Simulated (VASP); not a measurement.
# PtS2 in VASP: single point with PBE+D3(BJ)

Aim: the single point of PtS2 with PBE+D3(BJ).

All numbers are computed with VASP 6.6.1; they aren't measurements. Logs are shortened: lines on timing, memory, paths and dates and some standing lists are left out, and cuts for length are marked.

## Step 1: The cell of the first run

The cell holds a slab with vacuum, 3 atoms: a = 3.541 Å, b = 3.541 Å, c = 32.000 Å, α = 90.00°, β = 90.00°, γ = 120.00°.

## Step 2: Single point, PBE+D3(BJ)

INCAR reads:

```
SYSTEM = PtS2
ALGO = Normal ; DIPOL = 0.5 0.5 0.500
EDIFF = 1E-6 ; ENCUT = 400
GGA = PE ; GGA_COMPAT = .False.
IDIPOL = 3 ; ISIF = 2
ISMEAR = 0 ; IVDW = 12
LASPH = .True. ; LCHARG = .True.
LDIPOL = .True. ; LELF = .True.
LREAL = .False. ; LVACPOTAV = .True.
LVHAR = .True. ; LWAVE = .False.
NBANDS = 18 ; NELM = 120
NELMDL = -8 ; PREC = Accurate
SIGMA = 0.02
```

KPOINTS reads:

```
k-points
0
Gamma
  11 11 1
  0 0 0
```

POSCAR reads:

```
PtS2
1.0
    3.5413046994      0.0000000000      0.0000000000
   -1.7706523497      3.0668598322      0.0000000000
    0.0000000000      0.0000000000     32.0000000000
Pt S
1 2
Direct
    0.0000000000      0.0000000000      0.5000000000
    0.3333333333      0.6666666667      0.5388106066
    0.6666666667      0.3333333333      0.4611893934
```

Potentials or basis: VASP PAW PBE potentials, release 64 (Pt, S).

On the command line:

```
> cat potpaw_PBE.64/Pt/POTCAR potpaw_PBE.64/S/POTCAR > POTCAR
> mpirun -np 1 vasp_std > vasp.out
```

OUTCAR:

```text
SYSTEM = PtS2
   EDIFF = 1E-6
   ENCUT = 400
   GGA = PE
   ISIF = 2
   ISMEAR = 0
   IVDW = 12
   LASPH = .True.
   LREAL = .False.
   NELM = 120
   NELMDL = -8
   PREC = Accurate
 IVDW          = 12

 ion  position               nearest neighbor table
   1  0.000  0.000  0.500-   2 2.39   3 2.39   2 2.39   3 2.39   3 2.39   2 2.39
   2  0.333  0.667  0.539-   1 2.39   1 2.39   1 2.39
   3  0.667  0.333  0.461-   1 2.39   1 2.39   1 2.39

  LATTYP: Found a hexagonal cell.
 ALAT       =     3.5413046994
 C/A-ratio  =     9.0362176419

  Lattice vectors:

 A1 = (   3.5413046994,   0.0000000000,   0.0000000000)
 A2 = (  -1.7706523497,   3.0668598322,   0.0000000000)
 A3 = (   0.0000000000,   0.0000000000,  32.0000000000)

Analysis of symmetry for initial positions (statically):
=====================================================================
 Subroutine PRICEL returns:
 Original cell was already a primitive cell.

 Routine SETGRP: Setting up the symmetry group for a
 hexagonal supercell.

 Subroutine GETGRP returns: Found 12 space group operations
 (whereof 12 operations were pure point group operations)
 out of a pool of 24 trial point group operations.

The static configuration has the point symmetry D_3d.

Analysis of symmetry for dynamics (positions and initial velocities):
=====================================================================
 Subroutine PRICEL returns:
 Original cell was already a primitive cell.

 Routine SETGRP: Setting up the symmetry group for a
 hexagonal supercell.

 Subroutine GETGRP returns: Found 12 space group operations
 (whereof 12 operations were pure point group operations)
 out of a pool of 24 trial point group operations.

The dynamic configuration has the point symmetry D_3d.

 Subroutine INISYM returns: Found 12 space group operations
 (whereof 12 operations are pure point group operations),
 and found     1 'primitive' translations

----------------------------------------------------------------------------------------

                                     Primitive cell

  volume of cell :     347.5419

  direct lattice vectors                    reciprocal lattice vectors
     3.541304699  0.000000000  0.000000000     0.282381801  0.163033209  0.000000000
    -1.770652350  3.066859832  0.000000000     0.000000000  0.326066418  0.000000000
     0.000000000  0.000000000 32.000000000     0.000000000  0.000000000  0.031250000

  length of vectors
     3.541304699  3.541304699 32.000000000     0.326066418  0.326066418  0.031250000

  position of ions in fractional coordinates (direct lattice)
     0.000000000  0.000000000  0.500000000
     0.333333333  0.666666667  0.538810607
     0.666666667  0.333333333  0.461189393

  ion indices of the primitive-cell ions
   primitive index   ion index
                 1           1
                 2           2
                 3           3

----------------------------------------------------------------------------------------

 KPOINTS: k-points

Automatic generation of k-mesh.
 Grid dimensions read from file:
 generate k-points for:   11   11    1

 Generating k-lattice:

  Cartesian coordinates                     Fractional coordinates (reciprocal lattice)
     0.025671073  0.014821201  0.000000000     0.090909091  0.000000000  0.000000000
     0.000000000  0.029642402  0.000000000     0.000000000  0.090909091  0.000000000
     0.000000000  0.000000000  0.031250000     0.000000000  0.000000000  1.000000000

  Length of vectors
     0.029642402  0.029642402  0.031250000

  Shift w.r.t. Gamma in fractional coordinates (k-lattice)
     0.000000000  0.000000000  0.000000000

 Subroutine IBZKPT returns following result:
 ===========================================

 Found     16 irreducible k-points:

 Following reciprocal coordinates:
            Coordinates               Weight
  0.000000  0.000000  0.000000      1.000000
  0.090909  0.000000  0.000000      6.000000
  0.181818  0.000000  0.000000      6.000000
  0.272727  0.000000  0.000000      6.000000
  0.363636  0.000000  0.000000      6.000000
  0.454545  0.000000  0.000000      6.000000
[... 8 lines left out ...]
  0.272727  0.272727  0.000000      6.000000
  0.363636  0.272727  0.000000      6.000000
   k-points           NKPTS =     16   k-points in BZ     NKDIM =     16   number of bands    NBANDS=     18
   number of dos      NEDOS =    301   number of ions     NIONS =      3
   total plane-waves  NPLWV = 120960
   dimension x,y,z NGX =    24 NGY =   24 NGZ =  210
   dimension x,y,z NGXF=    48 NGYF=   48 NGZF=  420
   ions per type =               1   2
   NGX,Y,Z   is equivalent  to a cutoff of  11.27, 11.27, 10.91 a.u.
   NGXF,Y,Z  is equivalent  to a cutoff of  22.53, 22.53, 21.82 a.u.
 SYSTEM =  PtS2
   PREC   = accura    normal or accurate (medium, high low for compatibility)
   ISTART =      0    job   : 0-new  1-cont  2-samecut
   ICHARG =      2    charge: 1-file 2-atom 10-const
   ISPIN  =      1    spin polarized calculation?
   LNONCOLLINEAR =      F non collinear calculations
   LSORBIT =      F    spin-orbit coupling
   LASPH  =      T    aspherical Exc in radial PAW
   ENCUT  =  400.0 eV  29.40 Ry    5.42 a.u.   5.77  5.77 52.18*2*pi/ulx,y,z
   NELM   =    120;   NELMIN=  2; NELMDL= -8     # of ELM steps
   EDIFF  = 0.1E-05   stopping-criterion for ELM
   LREAL  =      F    real-space projection
   EDIFFG = 0.1E-04   stopping-criterion for IOM
   NSW    =      0    number of steps for IOM
   IBRION =     -1    ionic relax: 0-MD 1-quasi-New 2-CG
   NFREE  =      0    steps in history (QN), initial steepest desc. (CG)
   ISIF   =      2    stress and relaxation
   ISYM   =      2    0-nonsym 1-usesym 2-fastsym
   POTIM  = 0.5000    time-step for ionic-motion
   TEBEG  =    0.0;   TEEND  =   0.0 temperature during run
   PSTRESS=    0.0 pullay stress
   NELECT =      22.0000    total number of electrons
   NUPDOWN=      -1.0000    fix difference up-down
   EMIN   =  10.00;   EMAX   =-10.00  energy-range for DOS
   EFERMI =   0.00;   METHOD = LEGACY
   ISMEAR =     0;   SIGMA  =   0.02  broadening in eV -4-tet -1-fermi 0-gaus
   EFERMI_NEDOS =   21; number of points for ismear=-14 and -15
   IALGO  =     38    algorithm
   IMIX   =      4    mixing-type and parameters
     AMIX     =   0.40;   BMIX     =  1.00
     AMIX_MAG =   1.60;   BMIX_MAG =  1.00
  volume/ion in A,a.u.               =     115.85       781.78
  Fermi-wavevector in a.u.,A,eV,Ry     =   0.652449  1.232950  5.791862  0.425690
  Thomas-Fermi vector in A             =   1.722373
   LORBIT       =      0    0 simple, 1 ext, 2 COOP (PROOUT), +10 PAW based schemes
   GGA     = PE    functional components
   LHFCALC =     F    Hartree Fock is set to
   AEXX    =    0.0000 exact exchange contribution
   IVDW    =    12    specifies the selected vdW correction
   LEPSILON=     F    determine dielectric tensor
   LRPA    =     F    only Hartree local field effects (RPA)
 non-spin polarized calculation
 Gauss-broadening in eV      SIGMA  =   0.02
  energy-cutoff  :      400.00
  volume of cell :      347.54
 maximum number of plane-waves:      6352
 NGX is ok and might be reduce to    24
   NGX = 11   NGY = 11   NGZ =105

 number of electron      21.9999986 magnetization

 dipolmoment           0.000000      0.000000     -0.000000 electrons x Angstroem

 Free energy of the ion-electron system (eV)
  ---------------------------------------------------
  ext. energy  EPLUGINS =         0.00000000
  ---------------------------------------------------
  free energy    TOTEN  =       -15.45228135 eV

  energy without entropy =      -15.45228135  energy(sigma->0) =      -15.45228135

 E-fermi :  -4.2583     XC(G=0):  -2.0906

 val. band max:       -4.4212635545   @ k =   0.0909   0.0909   0.0000
 cond. band min:      -2.5270880245   @ k =   0.2727   0.0000   0.0000
 fundamental gap:      1.8941755300
 Fermi energy:        -4.2582693973

 k-point     1 :       0.0000    0.0000    0.0000
  band No.  band energies     occupation
      1     -18.4412      2.00000
      2     -16.2407      2.00000
      3      -9.9435      2.00000
      4      -9.9435      2.00000
      5      -9.6731      2.00000
      6      -7.2815      2.00000
[... 10 lines left out ...]
     17       1.9102      0.00000
     18       2.2038      0.00000

 k-point     2 :       0.0909    0.0000    0.0000
  band No.  band energies     occupation
      1     -18.3373      2.00000
      2     -16.2624      2.00000
      3      -9.9374      2.00000
      4      -9.8791      2.00000
      5      -9.5768      2.00000
      6      -7.4417      2.00000
[... 10 lines left out ...]
     17       2.1915      0.00000
     18       2.3975      0.00000

 k-point     3 :       0.1818    0.0000    0.0000
  band No.  band energies     occupation
      1     -18.0409      2.00000
      2     -16.3212      2.00000
      3      -9.8941      2.00000
      4      -9.7123      2.00000
      5      -9.3077      2.00000
      6      -7.9716      2.00000
[... 10 lines left out ...]
     17       2.5391      0.00000
     18       2.6762      0.00000

 k-point     4 :       0.2727    0.0000    0.0000
  band No.  band energies     occupation
      1     -17.6048      2.00000
      2     -16.3970      2.00000
      3      -9.8391      2.00000
      4      -9.5256      2.00000
      5      -9.0725      2.00000
      6      -8.5385      2.00000
[... 10 lines left out ...]
     17       3.1241      0.00000
     18       3.3296      0.00000

 k-point     5 :       0.3636    0.0000    0.0000
  band No.  band energies     occupation
      1     -17.1438      2.00000
      2     -16.4536      2.00000
      3     -10.2179      2.00000
      4      -9.4178      2.00000
      5      -9.0417      2.00000
      6      -8.2696      2.00000
[... 10 lines left out ...]
     17       3.5753      0.00000
     18       4.0560      0.00000

 k-point     6 :       0.4545    0.0000    0.0000
  band No.  band energies     occupation
      1     -16.8578      2.00000
      2     -16.4473      2.00000
      3     -10.7065      2.00000
      4      -9.3915      2.00000
      5      -8.6265      2.00000
      6      -8.1538      2.00000
[... 10 lines left out ...]
     17       4.4425      0.00000
     18       5.1482      0.00000

 k-point     7 :       0.0909    0.0909    0.0000
  band No.  band energies     occupation
      1     -18.1369      2.00000
      2     -16.3028      2.00000
      3      -9.9050      2.00000
      4      -9.7692      2.00000
      5      -9.3956      2.00000
      6      -7.6531      2.00000
[... 10 lines left out ...]
     17       2.5412      0.00000
     18       2.8234      0.00000

 k-point     8 :       0.1818    0.0909    0.0000
  band No.  band energies     occupation
      1     -17.7681      2.00000
      2     -16.3709      2.00000
      3      -9.8150      2.00000
      4      -9.6124      2.00000
      5      -9.1106      2.00000
      6      -8.2495      2.00000
[... 10 lines left out ...]
     17       2.8626      0.00000
     18       3.0692      0.00000
[... 61 lines left out ...]
     17       4.7502      0.00000
     18       4.9870      0.00000

 k-point    12 :       0.1818    0.1818    0.0000
  band No.  band energies     occupation
      1     -17.3698      2.00000
      2     -16.4352      2.00000
      3      -9.6616      2.00000
      4      -9.6515      2.00000
      5      -8.9632      2.00000
      6      -8.2687      2.00000
[... 10 lines left out ...]
     17       3.5248      0.00000
     18       3.6600      0.00000

 k-point    13 :       0.2727    0.1818    0.0000
  band No.  band energies     occupation
      1     -16.9519      2.00000
      2     -16.4872      2.00000
      3     -10.0031      2.00000
      4      -9.5372      2.00000
      5      -8.8759      2.00000
      6      -8.2033      2.00000
[... 10 lines left out ...]
     17       4.4223      0.00000
     18       4.4675      0.00000

 k-point    14 :       0.3636    0.1818    0.0000
  band No.  band energies     occupation
      1     -16.6992      2.00000
      2     -16.4832      2.00000
      3     -10.3619      2.00000
      4      -9.5250      2.00000
      5      -8.6847      2.00000
      6      -8.0105      2.00000
[... 10 lines left out ...]
     17       4.7997      0.00000
     18       5.0968      0.00000

 k-point    15 :       0.2727    0.2727    0.0000
  band No.  band energies     occupation
      1     -16.6484      2.00000
      2     -16.5193      2.00000
      3     -10.0453      2.00000
      4      -9.5274      2.00000
      5      -9.0854      2.00000
      6      -8.0644      2.00000
[... 10 lines left out ...]
     17       5.0812      0.00000
     18       5.2357      0.00000

 k-point    16 :       0.3636    0.2727    0.0000
  band No.  band energies     occupation
      1     -16.5559      2.00000
      2     -16.5011      2.00000
      3     -10.0082      2.00000
      4      -9.5742      2.00000
      5      -9.2556      2.00000
      6      -7.9064      2.00000
[... 10 lines left out ...]
     17       5.1127      0.00000
     18       5.5114      0.00000

------------------------ aborting loop because EDIFF is reached ----------------------------------------

 Edisp (eV)   -0.82765

 E8    (eV) :    -0.3565

  FORCE on cell =-STRESS in cart. coord.  units (eV):
  Direction    XX          YY          ZZ          XY          YZ          ZX
  --------------------------------------------------------------------------------------
  -------------------------------------------------------------------------------------
  Total      -0.17771    -0.17771    -0.12437     0.00000    -0.00000     0.00000
  in kB      -0.81923    -0.81923    -0.57336     0.00000    -0.00000     0.00000
  external pressure =       -0.74 kB  Pullay stress =        0.00 kB

 VOLUME and BASIS-vectors are now :
 -----------------------------------------------------------------------------
  energy-cutoff  :      400.00
  volume of cell :      347.54
      direct lattice vectors                 reciprocal lattice vectors
     3.541304699  0.000000000  0.000000000     0.282381801  0.163033209  0.000000000
    -1.770652350  3.066859832  0.000000000     0.000000000  0.326066418  0.000000000
     0.000000000  0.000000000 32.000000000     0.000000000  0.000000000  0.031250000

 POSITION                                       TOTAL-FORCE (eV/Angst)
 -----------------------------------------------------------------------------------
      0.00000      0.00000     16.00000         0.000000      0.000000      0.000000
     -0.00000      2.04457     17.24194        -0.000000      0.000000     -0.039771
      1.77065      1.02229     14.75806         0.000000     -0.000000      0.039771
 -----------------------------------------------------------------------------------
    total drift:                               -0.000000     -0.000000      0.000000

  FREE ENERGIE OF THE ION-ELECTRON SYSTEM (eV)
  ---------------------------------------------------
  free  energy   TOTEN  =       -16.2799341130 eV

  energy  without entropy=      -16.2799341130  energy(sigma->0) =      -16.27993411

 vacuum level on the upper side and lower side of the slab         1.925         1.925
```

Run time: 88 s. Hardware: 1 thread of Intel Xeon Platinum 8375C at 2.90GHz (Ice Lake), shared host; peak memory 0.36 GiB.

Results:

```
Free energy                : -16.2799 eV
Largest force              : 0.040 eV/Å
Band gap on the k mesh     : 1.89 eV (least direct gap 2.00 eV)
Dispersion energy per atom : -0.276 eV
```

Forces in eV/Å, atoms in the order of the input:
```
Pt   0.000  0.000  0.000
S    0.000  0.000 -0.040
S    0.000  0.000  0.040
```

Caveat: spin-orbit coupling is left out, which moves the levels of the heavy elements.
